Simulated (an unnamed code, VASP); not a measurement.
## In3GaSbN in VASP and in the unnamed code

```xyz
6
Lattice="3.8895 0.0000 0.0000 0.0000 3.8895 0.0000 0.0000 0.0000 9.9828" Properties=species:S:1:pos:R:3 pbc="T T T"
In    0.0000    0.0000    7.8042
In    0.0000    0.0000    2.1786
In    1.9447    1.9447    0.0000
Ga    0.0000    0.0000    4.9914
Sb    1.9447    1.9447    4.9914
N     0.0000    0.0000    0.0000
```

Alike in both runs: functional PBE; k mesh 10 × 10 × 4; occupations gaussian, width 0.1 eV; no spin polarisation.

The unnamed code relaxed the structure, and its values are those at the end. VASP's run is a single point on that final structure, the one shown.

```csv
,VASP,unnamed code
version,VASP 6.6.1,unnamed code
potentials or method,"VASP PAW PBE potentials, release 64 (In_d, Ga_d, Sb, N)","scalar-relativistic, plane waves, PAW"
plane-wave cutoff (eV),520,420
valence electrons in the cell,62,72
```

|  | VASP | unnamed code | unnamed code less VASP |
| --- | --- | --- | --- |
| gap on the k mesh at the Fermi level (eV) | none | none | - |
| pressure (GPa) | 0.0 | 0.0 | -0.01 |
| rms of the force components (eV/Å) | 0.006 | 0.001 | -0.0057 |

A gap of «none» marks a metal or a gap that the smearing closes. VASP's potentials hold 62 valence electrons a cell and the unnamed code's 72, so a difference there can come from the potentials and not from the codes.

Spin-orbit coupling is off throughout.

Cost of the runs:

- unnamed code: 222 s of wall time on 1 thread of an Intel Xeon at 2.7 GHz, started by `dft run input.yaml --threads 1 --pin off --max-ram 2560MiB --backend cpu --events-out ev --progress --plain --runs-dir out`.

Each run was timed once on a host shared with other jobs, which can slow it. The unnamed code's time covers its whole relaxation, of 7 steps. The unnamed code was a development build.
